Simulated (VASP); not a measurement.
# GaAs (F-43m) in VASP: notebook

The runs below take GaAs through single point, relaxation of cell and atoms, with LDA.

Everything below comes from runs of VASP 6.6.1. Logs are shortened: lines on timing, memory, paths and dates and some standing lists are left out, and cuts for length are marked.

## Step 1: The cell of the first run

It takes space group F-43m (No. 216, cubic). The conventional cell has a = 5.603 Å, b = 5.603 Å, c = 5.603 Å, α = 90.00°, β = 90.00°, γ = 90.00°. Within 3.2 Å of Ga (site symmetry -43m) lie 4 As at 2.43 Å. Within 3.2 Å of As (site symmetry -43m) lie 4 Ga at 2.43 Å.

## Step 2: Single point, LDA

Contents of INCAR:

```
SYSTEM = GaAs
PREC = Accurate
ENCUT = 520
EDIFF = 1E-6
ISMEAR = 0
SIGMA = 0.02
LREAL = .False.
LASPH = .True.
NELM = 60
ALGO = Normal
ISIF = 2
LWAVE = .False.
LCHARG = .False.
NBANDS = 16
```

Contents of KPOINTS:

```
regular mesh
0
Gamma
  12 12 12
  0 0 0
```

Contents of POSCAR:

```
GaAs
1.0
    0.0000000000      2.8016907857      2.8016907857
    2.8016907857      0.0000000000      2.8016907857
    2.8016907857      2.8016907857      0.0000000000
Ga As
1 1
Direct
    0.0000000000      0.0000000000      0.0000000000
    0.7500000000      0.7500000000      0.7500000000
```

Potentials or basis: VASP PAW LDA potentials, release 64 (Ga_d, As).

Launch:

```bash
cat potpaw_LDA.64/Ga_d/POTCAR potpaw_LDA.64/As/POTCAR > POTCAR
mpirun -np 1 vasp_std > vasp.out
```

OUTCAR:

```text
SYSTEM = GaAs
   PREC = Accurate
   ENCUT = 520
   EDIFF = 1E-6
   ISMEAR = 0
   LREAL = .False.
   LASPH = .True.
   NELM = 60
   ISIF = 2

 ion  position               nearest neighbor table
   1  0.000  0.000  0.000-   2 2.43   2 2.43   2 2.43   2 2.43
   2  0.750  0.750  0.750-   1 2.43   1 2.43   1 2.43   1 2.43

  LATTYP: Found a face centered cubic cell.
 ALAT       =     5.6033815714

  Lattice vectors:

 A1 = (   0.0000000000,   2.8016907857,   2.8016907857)
 A2 = (   2.8016907857,   0.0000000000,   2.8016907857)
 A3 = (   2.8016907857,   2.8016907857,   0.0000000000)

Analysis of symmetry for initial positions (statically):
=====================================================================
 Subroutine PRICEL returns:
 Original cell was already a primitive cell.

 Routine SETGRP: Setting up the symmetry group for a
 face centered cubic supercell.

 Subroutine GETGRP returns: Found 24 space group operations
 (whereof 24 operations were pure point group operations)
 out of a pool of 48 trial point group operations.

The static configuration has the point symmetry T_d .

Analysis of symmetry for dynamics (positions and initial velocities):
=====================================================================
 Subroutine PRICEL returns:
 Original cell was already a primitive cell.

 Routine SETGRP: Setting up the symmetry group for a
 face centered cubic supercell.

 Subroutine GETGRP returns: Found 24 space group operations
 (whereof 24 operations were pure point group operations)
 out of a pool of 48 trial point group operations.

The dynamic configuration has the point symmetry T_d .

 Subroutine INISYM returns: Found 24 space group operations
 (whereof 24 operations are pure point group operations),
 and found     1 'primitive' translations

----------------------------------------------------------------------------------------

                                     Primitive cell

  volume of cell :      43.9836

  direct lattice vectors                    reciprocal lattice vectors
     0.000000000  2.801690786  2.801690786    -0.178463663  0.178463663  0.178463663
     2.801690786  0.000000000  2.801690786     0.178463663 -0.178463663  0.178463663
     2.801690786  2.801690786  0.000000000     0.178463663  0.178463663 -0.178463663

  length of vectors
     3.962189107  3.962189107  3.962189107     0.309108131  0.309108131  0.309108131

  position of ions in fractional coordinates (direct lattice)
     0.000000000  0.000000000  0.000000000
     0.750000000  0.750000000  0.750000000

  ion indices of the primitive-cell ions
   primitive index   ion index
                 1           1
                 2           2

----------------------------------------------------------------------------------------

 KPOINTS: regular mesh

Automatic generation of k-mesh.
 Grid dimensions read from file:
 generate k-points for:   12   12   12

 Generating k-lattice:

  Cartesian coordinates                     Fractional coordinates (reciprocal lattice)
    -0.014871972  0.014871972  0.014871972     0.083333333  0.000000000  0.000000000
     0.014871972 -0.014871972  0.014871972     0.000000000  0.083333333  0.000000000
     0.014871972  0.014871972 -0.014871972     0.000000000  0.000000000  0.083333333

  Length of vectors
     0.025759011  0.025759011  0.025759011

  Shift w.r.t. Gamma in fractional coordinates (k-lattice)
     0.000000000  0.000000000  0.000000000

 Subroutine IBZKPT returns following result:
 ===========================================

 Found     72 irreducible k-points:

 Following reciprocal coordinates:
            Coordinates               Weight
  0.000000  0.000000  0.000000      1.000000
  0.083333  0.000000  0.000000      8.000000
  0.166667  0.000000  0.000000      8.000000
  0.250000  0.000000  0.000000      8.000000
  0.333333  0.000000  0.000000      8.000000
  0.416667  0.000000  0.000000      8.000000
[... 16 lines left out ...]
  0.500000  0.166667  0.000000     24.000000
 -0.416667  0.166667  0.000000     24.000000
 [... further k-points ...]
   k-points           NKPTS =     72   k-points in BZ     NKDIM =     72   number of bands    NBANDS=     16
   number of dos      NEDOS =    301   number of ions     NIONS =      2
   total plane-waves  NPLWV =  27000
   dimension x,y,z NGX =    30 NGY =   30 NGZ =   30
   dimension x,y,z NGXF=    60 NGYF=   60 NGZF=   60
   ions per type =               1   1
   NGX,Y,Z   is equivalent  to a cutoff of  12.59, 12.59, 12.59 a.u.
   NGXF,Y,Z  is equivalent  to a cutoff of  25.17, 25.17, 25.17 a.u.
 SYSTEM =  GaAs
   PREC   = accura    normal or accurate (medium, high low for compatibility)
   ISTART =      0    job   : 0-new  1-cont  2-samecut
   ICHARG =      2    charge: 1-file 2-atom 10-const
   ISPIN  =      1    spin polarized calculation?
   LNONCOLLINEAR =      F non collinear calculations
   LSORBIT =      F    spin-orbit coupling
   LASPH  =      T    aspherical Exc in radial PAW
   ENCUT  =  520.0 eV  38.22 Ry    6.18 a.u.   7.37  7.37  7.37*2*pi/ulx,y,z
   NELM   =     60;   NELMIN=  2; NELMDL= -5     # of ELM steps
   EDIFF  = 0.1E-05   stopping-criterion for ELM
   LREAL  =      F    real-space projection
   EDIFFG = 0.1E-04   stopping-criterion for IOM
   NSW    =      0    number of steps for IOM
   IBRION =     -1    ionic relax: 0-MD 1-quasi-New 2-CG
   NFREE  =      0    steps in history (QN), initial steepest desc. (CG)
   ISIF   =      2    stress and relaxation
   ISYM   =      2    0-nonsym 1-usesym 2-fastsym
   POTIM  = 0.5000    time-step for ionic-motion
   TEBEG  =    0.0;   TEEND  =   0.0 temperature during run
   PSTRESS=    0.0 pullay stress
   NELECT =      18.0000    total number of electrons
   NUPDOWN=      -1.0000    fix difference up-down
   EMIN   =  10.00;   EMAX   =-10.00  energy-range for DOS
   EFERMI =   0.00;   METHOD = LEGACY
   ISMEAR =     0;   SIGMA  =   0.02  broadening in eV -4-tet -1-fermi 0-gaus
   EFERMI_NEDOS =   21; number of points for ismear=-14 and -15
   IALGO  =     38    algorithm
   IMIX   =      4    mixing-type and parameters
     AMIX     =   0.40;   BMIX     =  1.00
     AMIX_MAG =   1.60;   BMIX_MAG =  1.00
  volume/ion in A,a.u.               =      21.99       148.41
  Fermi-wavevector in a.u.,A,eV,Ry     =   1.215445  2.296859 20.099990  1.477308
  Thomas-Fermi vector in A             =   2.350832
   LORBIT       =      0    0 simple, 1 ext, 2 COOP (PROOUT), +10 PAW based schemes
   GGA     = CA    functional components
   LHFCALC =     F    Hartree Fock is set to
   AEXX    =    0.0000 exact exchange contribution
   IVDW    =     0    specifies the selected vdW correction
   LEPSILON=     F    determine dielectric tensor
   LRPA    =     F    only Hartree local field effects (RPA)
 non-spin polarized calculation
 Gauss-broadening in eV      SIGMA  =   0.02
  energy-cutoff  :      520.00
  volume of cell :       43.98
 maximum number of plane-waves:      1243
 NGX is ok and might be reduce to    30
   NGX = 15   NGY = 15   NGZ = 15

 number of electron      18.0000013 magnetization

 Free energy of the ion-electron system (eV)
  ---------------------------------------------------
  ext. energy  EPLUGINS =         0.00000000
  ---------------------------------------------------
  free energy    TOTEN  =        -9.64202534 eV

  energy without entropy =       -9.64202534  energy(sigma->0) =       -9.64202534

 E-fermi :   4.2131     XC(G=0): -10.0314

 val. band max:        4.0595174111   @ k =   0.0000   0.0000   0.0000
 cond. band min:       4.5949214079   @ k =   0.0000   0.0000   0.0000
 fundamental gap:      0.5354039968
 Fermi energy:         4.2130989312

 k-point     1 :       0.0000    0.0000    0.0000
  band No.  band energies     occupation
      1     -10.9184      2.00000
      2     -10.9184      2.00000
      3     -10.9184      2.00000
      4     -10.8335      2.00000
      5     -10.8335      2.00000
      6      -8.9002      2.00000
[... 8 lines left out ...]
     15      14.2986      0.00000
     16      14.2986      0.00000

 k-point     2 :       0.0833    0.0000    0.0000
  band No.  band energies     occupation
      1     -10.9252      2.00000
      2     -10.9166      2.00000
      3     -10.9166      2.00000
      4     -10.8336      2.00000
      5     -10.8336      2.00000
      6      -8.8152      2.00000
[... 8 lines left out ...]
     15      13.7026      0.00000
     16      13.7026      0.00000

 k-point     3 :       0.1667    0.0000    0.0000
  band No.  band energies     occupation
      1     -10.9429      2.00000
      2     -10.9120      2.00000
      3     -10.9120      2.00000
      4     -10.8337      2.00000
      5     -10.8337      2.00000
      6      -8.5676      2.00000
[... 8 lines left out ...]
     15      13.1268      0.00000
     16      13.1268      0.00000

 k-point     4 :       0.2500    0.0000    0.0000
  band No.  band energies     occupation
      1     -10.9650      2.00000
      2     -10.9062      2.00000
      3     -10.9062      2.00000
      4     -10.8332      2.00000
      5     -10.8332      2.00000
      6      -8.1807      2.00000
[... 8 lines left out ...]
     15      13.1086      0.00000
     16      13.1086      0.00000

 k-point     5 :       0.3333    0.0000    0.0000
  band No.  band energies     occupation
      1     -10.9853      2.00000
      2     -10.9014      2.00000
      3     -10.9014      2.00000
      4     -10.8318      2.00000
      5     -10.8318      2.00000
      6      -7.7049      2.00000
[... 8 lines left out ...]
     15      13.7653      0.00000
     16      13.7653      0.00000

 k-point     6 :       0.4167    0.0000    0.0000
  band No.  band energies     occupation
      1     -10.9993      2.00000
      2     -10.8985      2.00000
      3     -10.8985      2.00000
      4     -10.8302      2.00000
      5     -10.8302      2.00000
      6      -7.2549      2.00000
[... 8 lines left out ...]
     15      14.9389      0.00000
     16      14.9389      0.00000

 k-point     7 :       0.5000    0.0000    0.0000
  band No.  band energies     occupation
      1     -11.0042      2.00000
      2     -10.8975      2.00000
      3     -10.8975      2.00000
      4     -10.8294      2.00000
      5     -10.8294      2.00000
      6      -7.0519      2.00000
[... 8 lines left out ...]
     15      16.0107      0.00000
     16      16.0107      0.00000

 k-point     8 :       0.0833    0.0833    0.0000
  band No.  band energies     occupation
      1     -10.9293      2.00000
      2     -10.9150      2.00000
      3     -10.9150      2.00000
      4     -10.8349      2.00000
      5     -10.8326      2.00000
      6      -8.7870      2.00000
[... 8 lines left out ...]
     15      12.9179      0.00000
     16      14.4122      0.00000

 k-point     9 :       0.1667    0.0833    0.0000
  band No.  band energies     occupation
      1     -10.9435      2.00000
      2     -10.9112      2.00000
      3     -10.9104      2.00000
      4     -10.8363      2.00000
      5     -10.8318      2.00000
      6      -8.5936      2.00000
[... 8 lines left out ...]
     15      13.0438      0.00000
     16      14.0642      0.00000
[... 172 lines left out ...]
 k-point    19 :       0.1667    0.1667    0.0000
  band No.  band energies     occupation
      1     -10.9558      2.00000
      2     -10.9056      2.00000
      3     -10.9056      2.00000
      4     -10.8394      2.00000
      5     -10.8301      2.00000
      6      -8.4570      2.00000
[... 8 lines left out ...]
     15      13.6385      0.00000
     16      14.7523      0.00000

 k-point    20 :       0.2500    0.1667    0.0000
  band No.  band energies     occupation
      1     -10.9722      2.00000
      2     -10.9002      2.00000
      3     -10.8993      2.00000
      4     -10.8419      2.00000
      5     -10.8286      2.00000
      6      -8.1690      2.00000
[... 8 lines left out ...]
     15      14.5260      0.00000
     16      14.7502      0.00000

 k-point    21 :       0.3333    0.1667    0.0000
  band No.  band energies     occupation
      1     -10.9884      2.00000
      2     -10.8963      2.00000
      3     -10.8937      2.00000
      4     -10.8426      2.00000
      5     -10.8274      2.00000
      6      -7.7590      2.00000
[... 8 lines left out ...]
     15      14.7790      0.00000
     16      15.0696      0.00000

 k-point    22 :       0.4167    0.1667    0.0000
  band No.  band energies     occupation
      1     -11.0014      2.00000
      2     -10.8941      2.00000
      3     -10.8900      2.00000
      4     -10.8410      2.00000
      5     -10.8269      2.00000
      6      -7.2932      2.00000
[... 8 lines left out ...]
     15      15.0308      0.00000
     16      15.9466      0.00000

 k-point    23 :       0.5000    0.1667    0.0000
  band No.  band energies     occupation
      1     -11.0085      2.00000
      2     -10.8932      2.00000
      3     -10.8887      2.00000
      4     -10.8378      2.00000
      5     -10.8279      2.00000
      6      -6.9175      2.00000
[... 8 lines left out ...]
     15      15.6377      0.00000
     16      16.0383      0.00000

 k-point    24 :      -0.4167    0.1667    0.0000
  band No.  band energies     occupation
      1     -11.0085      2.00000
      2     -10.8935      2.00000
      3     -10.8896      2.00000
      4     -10.8345      2.00000
      5     -10.8306      2.00000
      6      -6.8559      2.00000
[... 8 lines left out ...]
     15      14.4883      0.00000
     16      15.1638      0.00000

 [... further k-points ...]

------------------------ aborting loop because EDIFF is reached ----------------------------------------

  FORCE on cell =-STRESS in cart. coord.  units (eV):
  Direction    XX          YY          ZZ          XY          YZ          ZX
  --------------------------------------------------------------------------------------
  -------------------------------------------------------------------------------------
  Total        0.0866745      0.0866745      0.0866745      0.0000000      0.0000000     -0.0000000
  in kB        3.1572665      3.1572665      3.1572665      0.0000000      0.0000000     -0.0000000
  external PRESSURE =       3.1572665 kB  Pullay stress =       0.0000000 kB

 VOLUME and BASIS-vectors are now :
 -----------------------------------------------------------------------------
  energy-cutoff  :      520.00
  volume of cell :       43.98
      direct lattice vectors                 reciprocal lattice vectors
     0.000000000  2.801690786  2.801690786    -0.178463663  0.178463663  0.178463663
     2.801690786  0.000000000  2.801690786     0.178463663 -0.178463663  0.178463663
     2.801690786  2.801690786  0.000000000     0.178463663  0.178463663 -0.178463663

 POSITION                                       TOTAL-FORCE (eV/Angst)
 -----------------------------------------------------------------------------------
      0.00000      0.00000      0.00000         0.000000     -0.000000      0.000000
      4.20254      4.20254      4.20254        -0.000000      0.000000     -0.000000
 -----------------------------------------------------------------------------------
    total drift:                                0.000000      0.000000      0.000000

  FREE ENERGIE OF THE ION-ELECTRON SYSTEM (eV)
  ---------------------------------------------------
  free  energy   TOTEN  =        -9.6420253440 eV

  energy  without entropy=       -9.6420253440  energy(sigma->0) =       -9.64202534
```

Wall time 29 s (1 thread of AMD EPYC 7R13 (Zen 3), shared host); peak memory 0.15 GiB.

Results:

```yaml
Free_energy: -9.6420 eV
Pressure: 0.3 GPa
Band_gap_on_the_k_mesh: 0.54 eV, direct
```

A k mesh can miss the band edges.

## Step 3: Relaxation of cell and atoms, LDA

Contents of INCAR:

```
SYSTEM = GaAs
PREC     = Accurate       ! precision mode
ENCUT    = 600            ! plane-wave cutoff, eV
EDIFF    = 1E-6           ! SCF threshold, eV
ISMEAR   = 0              ! smearing method
SIGMA    = 0.02           ! smearing width, eV
LREAL    = .False.        ! projectors in reciprocal space
LASPH    = .True.         ! aspherical terms in the spheres
NELM     = 80             ! most SCF steps
ALGO     = Normal         ! electronic algorithm
ISIF     = 3              ! what is computed and relaxed
LWAVE    = .False.        ! write WAVECAR
LCHARG   = .False.        ! write CHGCAR
IBRION   = 2              ! ionic algorithm
NSW      = 100            ! ionic steps
EDIFFG   = -0.005         ! ionic threshold
```

Contents of KPOINTS:

```
Automatic mesh
0
Gamma
  12 12 12
  0 0 0
```

POSCAR is that of step 2.

Potentials or basis: VASP PAW LDA potentials, release 64 (Ga_d, As).

Launch:

```bash
cat potpaw_LDA.64/Ga_d/POTCAR potpaw_LDA.64/As/POTCAR > POTCAR
mpirun -np 1 vasp_std > vasp.out
```

Run time: 48 s. Hardware: 1 thread of AMD EPYC 7R13 (Zen 3), shared host; peak memory 0.17 GiB.

The run converged. Its results:

```yaml
Free_energy: -9.6421 eV
Relaxed_volume: 22.08 Å³/atom
Relaxed_cell: a = 3.967 Å, b = 3.967 Å, c = 3.967 Å, α = 60.00°, β = 60.00°, γ = 60.00°
Space_group_after_relaxing_to_0.05_Å: F-43m (No. 216)
Energy_gained_by_relaxing: 0.1 meV/atom
Ionic_steps: 3
Pressure_after_relaxing: 0.0 GPa
Band_gap_on_the_k_mesh: 0.50 eV, direct
```

The path:
| step | energy change (eV) | largest force (eV/Å) | pressure (GPa) | volume (Å³) |
| --- | --- | --- | --- | --- |
| 1 | 0.0000 | 0.0000 | 0.29 | 43.98 |
| 2 | -0.0001 | 0.0000 | -0.19 | 44.24 |
| 3 | -0.0002 | 0.0000 | 0.01 | 44.16 |

Final structure:
```yaml
crystal:
  lattice:
    - [0.00000, 2.80543, 2.80543]
    - [2.80543, 0.00000, 2.80543]
    - [2.80543, 2.80543, 0.00000]
  atoms:
    - { symbol: Ga, position: [0.00000, 0.00000, 0.00000] }
    - { symbol: As, position: [0.75000, 0.75000, 0.75000] }
```

Levels at points of the mesh, in eV from the valence-band top:
```
           k point  band 5  band 6  band 7  band 8  band 9  band 10  band 11  band 12  band 13
(0.00, 0.00, 0.00)  -14.89  -12.93    0.00    0.00    0.00     0.50     3.68     3.68     3.68
(0.50, 0.00, 0.00)  -14.88  -11.09   -6.82   -1.18   -1.18     0.93     4.59     4.59     7.59
(0.50, 0.50, 0.00)  -14.87  -10.32   -6.98   -2.77   -2.77     1.30     1.54    10.23    10.23
```
